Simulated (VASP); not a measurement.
Here is a VASP 6.6.1 calculation.

The input INCAR:

```
SYSTEM = KPbO3
ALGO     = Normal         ! electronic algorithm
EDIFF    = 1E-6           ! SCF threshold, eV
ENCUT    = 600            ! plane-wave cutoff, eV
GGA_COMPAT= .FALSE.      
ISIF     = 2              ! what is computed and relaxed
ISMEAR   = -1             ! smearing method
LASPH    = .TRUE.         ! aspherical terms in the spheres
LCHARG   = .TRUE.         ! write CHGCAR
LELF     = .TRUE.         ! ELF
LREAL    = .FALSE.        ! projectors in reciprocal space
LVHAR    = .TRUE.       
LWAVE    = .FALSE.        ! write WAVECAR
NBANDS   = 28             ! bands
NELM     = 120            ! most SCF steps
PREC     = Accurate       ! precision mode
SIGMA    = 0.1            ! smearing width, eV
```

KPOINTS

```
k-points
0
G
  5 5 5
  0 0 0
```

POSCAR

```
KPbO3
1.0
    4.4369702646      0.0000000000      0.0000000000
    0.0000000000      4.4369702646      0.0000000000
    0.0000000000      0.0000000000      4.4369702646
K Pb O
1 1 3
Direct
    0.0000000000      0.0000000000      0.0000000000
    0.5000000000      0.5000000000      0.5000000000
    0.5000000000      0.5000000000      0.0000000000
    0.5000000000      0.0000000000      0.5000000000
    0.0000000000      0.5000000000      0.5000000000
```

Potentials or basis: VASP PAW LDA potentials, release 64 (K_sv, Pb_d, O).

Command:

```console
$ cat potpaw_LDA.64/K_sv/POTCAR potpaw_LDA.64/Pb_d/POTCAR potpaw_LDA.64/O/POTCAR > POTCAR
$ mpirun -np 1 vasp_std > vasp.out
```

Question: Estimate the band gap on the k mesh.

Answer: Zero (an odd number of electrons rules out a gap without spin polarisation).

Question: Predict the pressure.

Answer: -10.1 GPa.

Caveat: the cell stands under tension; spin-orbit coupling is left out, which moves the levels of the heavy elements; an odd number of electrons without spin polarisation forces a metal; a magnetic or distorted state may lie lower.

The LDA single point behind this (5 atoms in its input) took 25 s of wall time on one MPI rank of Intel Xeon 8481C. The host was shared, so the time is rough.
